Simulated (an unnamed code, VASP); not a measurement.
ScAl3As4 in VASP and in the unnamed code

```
Sc Al As
1.0
     5.81974    0.00000    0.00000
     0.00000    5.81974    0.00000
     0.00000    0.00000    5.81974
Sc Al As
1 3 4
Direct
  0.00000 0.00000 0.00000
  0.50000 0.00000 0.50000
  0.00000 0.50000 0.50000
  0.50000 0.50000 0.00000
  0.74121 0.74121 0.25879
  0.74121 0.25879 0.74121
  0.25879 0.74121 0.74121
  0.25879 0.25879 0.25879
```

Alike in both runs: functional PBE; k mesh 3 × 3 × 3; occupations gaussian, width 0.2 eV; no spin polarisation.

The unnamed code relaxed the structure, and its values are those at the end. VASP's run is a single point on that final structure, the one shown.

|  | VASP | unnamed code |
| --- | --- | --- |
| version | VASP 6.6.1 | unnamed code |
| potentials or method | VASP PAW PBE potentials, release 64 (Sc_sv, Al, As) | scalar-relativistic, plane waves, PAW |
| plane-wave cutoff (eV) | 500 | 420 |
| valence electrons in the cell | 40 | 80 |

VASP gave:

```
gap on the k mesh at the Fermi level (eV) : 1.66
least direct gap on the mesh (eV)         : 1.68
pressure (GPa)                            : 0.7
```

Problem. What did the unnamed code give for the same quantities?

Solution. gap on the k mesh at the Fermi level (eV): 1.67; least direct gap on the mesh (eV): 1.69; pressure (GPa): 0.6.

VASP's potentials hold 40 valence electrons a cell and the unnamed code's 80, so a difference there can come from the potentials and not from the codes.

How long it took:

|  | VASP | unnamed code |
| --- | --- | --- |
| wall time | not given | 32 s |
| run on | 1 core | 1 thread |
| processor | Intel Xeon 6975P-C (Granite Rapids) | Arm Neoverse N1 |
| launch command | `mpirun -np 1 vasp_std > vasp.out` | `dft run input.yaml --threads 1 --pin off --max-ram 2560MiB --backend cpu --events-out ev --progress --plain --runs-dir out` |

Each run was timed once on a shared host, so it is rough. The unnamed code's time covers its whole relaxation, of 5 steps. The unnamed code was a development build. These times show the scale of the cost.
